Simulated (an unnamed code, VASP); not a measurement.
## One calculation of BaSrAl4, two programs

```
Ba Sr Al
1.0
     0.00000    4.20257    4.20257
     4.20257    0.00000    4.20257
     4.20257    4.20257    0.00000
Ba Sr Al
1 1 4
Direct
  0.00000 0.00000 0.00000
  0.75000 0.75000 0.75000
  0.87507 0.37498 0.37498
  0.37498 0.37498 0.37498
  0.37498 0.87507 0.37498
  0.37498 0.37498 0.87507
```

Change from the starting cell: species swapped into the HfZrV4 type (F-43m, No. 216).

Alike in both runs: functional PBE; k mesh 8 × 8 × 8; occupations gaussian, width 0.1 eV; no spin polarisation.

The unnamed code relaxed the structure, and its values are those at the end. VASP's run is a single point on that final structure, the one shown.

```csv
,VASP,unnamed code
version,VASP 6.6.1,unnamed code
potentials or method,"VASP PAW PBE potentials, release 64 (Ba_sv, Sr_sv, Al)","scalar-relativistic, plane waves, PAW"
plane-wave cutoff (eV),520,420
valence electrons in the cell,32,32
```

```tsv
	VASP	unnamed code	unnamed code less VASP
gap on the k mesh at the Fermi level (eV)	none	none	-
pressure (GPa)	0.3	0.0	-0.27
```

A gap of «none» marks a metal or a gap that the smearing closes.

Spin-orbit coupling is off throughout.

Time and hardware:

- unnamed code: 21 s of wall time on 1 thread of an Intel Xeon Platinum 8375C (Ice Lake), started by `dft run input.yaml --threads 1 --pin off --max-ram 2048MiB --backend cpu --events-out ev --progress --plain --runs-dir out`.

Each run was timed once on a shared host, so it is rough. The unnamed code's time covers its whole relaxation, of 2 steps. The unnamed code was a development build.
